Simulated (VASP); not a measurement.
A run of VASP 6.6.1 is set up as follows.

INCAR

```
ALGO     = Normal         # electronic algorithm
EDIFF    = 1E-6           # SCF threshold, eV
ENCUT    = 500            # plane-wave cutoff, eV
GGA      = PE             # functional
GGA_COMPAT= F            
ISIF     = 2              # what is computed and relaxed
ISMEAR   = 0              # smearing method
LASPH    = T              # aspherical terms in the spheres
LCHARG   = F              # write CHGCAR
LREAL    = F              # projectors in reciprocal space
LWAVE    = F              # write WAVECAR
NBANDS   = 28             # bands
NELM     = 120            # most SCF steps
PREC     = Accurate       # precision mode
SIGMA    = 0.1            # smearing width, eV
```

Contents of KPOINTS:

```
k-points
0
Gamma
  9 9 15
```

Contents of POSCAR:

```
Pt
1.0
    5.5744659548      0.0000095156      0.0135554836
   -2.7872247366      4.8276338872     -0.0135554836
   -1.3879931522      0.8013582201      2.3092968540
Pt
4
Direct
    0.0000000000      0.5000000000      0.0000000000
    0.5000000000      0.5000000000      0.0000000000
    0.0000000000      0.0000000000      0.0000000000
    0.5000000000      0.0000000000      0.0000000000
```

Potentials or basis: VASP PAW PBE potentials, release 64 (Pt).

The run is started by

```sh
$ cat potpaw_PBE.64/Pt/POTCAR > POTCAR
$ mpirun -np 1 vasp_std > vasp.out
```

Task: What does it give for the pressure?

Result: 0.8 GPa.

Task: Predict the band gap on the k mesh.

Result: Zero (bands 20 and 21 overlap by 1.45 eV).

Stress tensor (GPa, compression positive):
```
 1.50 -0.01  0.00
-0.01  1.49  0.00
 0.00  0.00 -0.50
```

Caveat: spin-orbit coupling is left out, which moves the levels of the heavy elements.

Cost: the PBE single point behind this (4 atoms in its input) took 17 min on one MPI rank of virtual AMD Turin. The host was shared, so the time is rough.
